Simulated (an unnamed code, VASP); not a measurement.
**One calculation of Si2Mo, two programs**

File INCAR:

```
SYSTEM = Si2Mo
PREC = Accurate
ENCUT = 520
EDIFF = 1E-6
ISMEAR = 0
SIGMA = 0.15
LREAL = .False.
LASPH = .True.
NELM = 60
ALGO = Normal
ISIF = 2
LWAVE = .False.
LCHARG = .False.
GGA = PS
NBANDS = 18
```

The input KPOINTS:

```
Automatic mesh
0
Gamma
  20 20 20
  0 0 0
```

The input POSCAR:

```
Si2Mo
1.0
   -1.5551592035      1.5551592035      4.1062266000
    1.5551592035     -1.5551592035      4.1062266000
    1.5551592035      1.5551592035     -4.1062266000
Si Mo
2 1
Direct
    0.3350596655      0.3350596655      0.0000000000
    0.6649403345      0.6649403345      0.0000000000
    0.0000000000      0.0000000000      0.0000000000
```

Input for the unnamed code:

```yaml
crystal:
  lattice:
    - [-1.5551592035, 1.5551592035, 4.1062266]
    - [1.5551592035, -1.5551592035, 4.1062266]
    - [1.5551592035, 1.5551592035, -4.1062266]
  atoms:
    - { symbol: Si, position: [0.3350596655, 0.3350596655, 0.0] }
    - { symbol: Si, position: [0.6649403345, 0.6649403345, 0.0] }
    - { symbol: Mo, position: [0.0, 0.0, 0.0] }
basis:
  ecutwfc: 420
kpoints:
  mp_grid: { grid: [20, 20, 20] }
hamiltonian:
  xc: pbesol
scf:
  occupations: { method: gaussian, width: 0.15 }
output:
  forces: true
  stress: true
  eigenvalues: true
  write_density: true
  write_potential: true
  elf: true
  volumetric_format: npy
```

Change from the starting cell: strain -0.025 along x and y, +0.050 along z, atoms carried along.

Alike in both runs: task single point; functional PBEsol; k mesh 20 × 20 × 20; occupations gaussian, width 0.15 eV; no spin polarisation.

|  | VASP | unnamed code |
| --- | --- | --- |
| version | VASP 6.6.1 | unnamed code |
| potentials or method | VASP PAW PBE potentials, release 64 (Si, Mo_sv) | scalar-relativistic, plane waves, PAW |
| plane-wave cutoff (eV) | 520 | 420 |
| valence electrons in the cell | 22 | 22 |

```csv
,VASP,unnamed code,unnamed code less VASP
gap on the k mesh at the Fermi level (eV),none,none,-
pressure (GPa),0.6,0.2,-0.39
"traceless stress, the component that is largest in VASP (GPa)",-17.28,-17.27,+0.019
rms of the force components (eV/Å),0.045,0.050,+0.0049
```

VASP's potentials were made for PBE, not for PBEsol. Atom by atom the forces differ by 0.005 eV/Å (rms over components). A gap of «none» marks a metal or a gap that the smearing closes. With one functional, cell and mesh, what is left measures potentials, basis and numerics.

Time and hardware:

|  | unnamed code | VASP |
| --- | --- | --- |
| wall time | 12 s | not given |
| run on | 2 threads | 1 core |
| processor | Arm Neoverse V2 | Intel Xeon 6975P-C (Granite Rapids) |
| launch command | `dft run input.yaml --threads 2 --pin off --max-ram 5120MiB --backend cpu --events-out ev --progress --plain --runs-dir out` | `mpirun -np 1 vasp_std > vasp.out` |

Each run was timed once on a shared host, so it is rough. A time includes anything else that the run computed. The unnamed code was a development build. These times show the scale of the cost.
